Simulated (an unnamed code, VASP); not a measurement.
## Fe in VASP and in the unnamed code

Contents of POSCAR:

```
Fe
1.0
    0.0000000000      1.8264897562      1.8264897562
    1.8264897562      0.0000000000      1.8264897562
    1.8264897562      1.8264897562      0.0000000000
Fe
1
Direct
    0.0000000000      0.0000000000      0.0000000000
```

The input INCAR.step1:

```
PREC = Accurate
ENCUT = 660
ISMEAR = -1
SIGMA = 0.1
LREAL = F
LASPH = T
NELM = 200
ISPIN = 2
MAGMOM = 2.936
LMAXMIX = 4
NBANDS = 14
GGA = PE
ALGO = Normal
EDIFF = 1E-5
LWAVE = T
LCHARG = F
GGA_COMPAT = F
```

INCAR.step2

```
PREC = Accurate
ENCUT = 660
EDIFF = 1E-6
ISMEAR = -1
SIGMA = 0.1
LREAL = F
LASPH = T
NELM = 200
ALGO = Normal
ISIF = 2
LWAVE = F
LCHARG = F
ISPIN = 2
MAGMOM = 2.936
LORBIT = 11
LMAXMIX = 4
METAGGA = R2SCAN
LMIXTAU = T
NBANDS = 14
ISTART = 1
GGA_COMPAT = F
```

KPOINTS

```
regular mesh
0
Gamma
  8 8 8
```

Input for the unnamed code:

```yaml
crystal:
  lattice:
    - [0.0, 1.8264897562, 1.8264897562]
    - [1.8264897562, 0.0, 1.8264897562]
    - [1.8264897562, 1.8264897562, 0.0]
  atoms:
    - { symbol: Fe, position: [0.0, 0.0, 0.0], spin: 2.936 }
hamiltonian:
  xc: r2scan
  pseudopotentials:
    kind: paw
    paw:
      Fe: "pseudopotentials/Fe.paw"
basis:
  ecutwfc: 500
  fft_grid_basis: typed
kpoints:
  mp_grid: { grid: [8, 8, 8], shift: [0, 0, 0] }
magnetization:
  spin_polarized: true
scf:
  occupations: { method: fermi_dirac, width: 0.1 }
```

Alike in both runs: task single point; functional r2SCAN; k mesh 8 × 8 × 8; occupations fermi-dirac, width 0.1 eV; collinear spin.

|  | VASP | unnamed code |
| --- | --- | --- |
| version | VASP 6.6.1 | unnamed code |
| potentials or method | VASP PAW PBE potentials, release 64 (Fe) | plane waves (500 eV) with PAW, scalar-relativistic |
| plane-wave cutoff (eV) | 660 | 500 |
| valence electrons in the cell | 8 | 16 |

VASP gave:

| Property | Result |
| --- | --- |
| net moment per atom (μB) | 2.72 |
| size of the moment on the site where the two differ most (μB) | 2.78 |

What did the unnamed code give for the same quantities?

net moment per atom (μB): 2.72; size of the moment on the site where the two differ most (μB): 2.85.

VASP's potentials were made for PBE, not for r2SCAN. Site moments also hang on the region over which each program counts them. With one functional, cell and mesh, what is left measures potentials, basis and numerics. VASP's potentials hold 8 valence electrons a cell and the unnamed code's 16, so a difference there can come from the potentials and not from the codes. The unnamed code's warnings: stability check not made.

The k mesh is coarse, so the values compare programs but aren't converged.

How long it took:

- unnamed code: 0.99 s of wall time on 4 threads of an Arm Neoverse V2, started by `dft run input.yaml --threads 4 --pin off --max-ram 8192MiB --backend cpu --events-out ev --progress --plain --runs-dir out`.

Each run was timed once on a host shared with other jobs, which can slow it. A run may also have computed things that aren't shown. The unnamed code was a development build. These times show the scale of the cost.
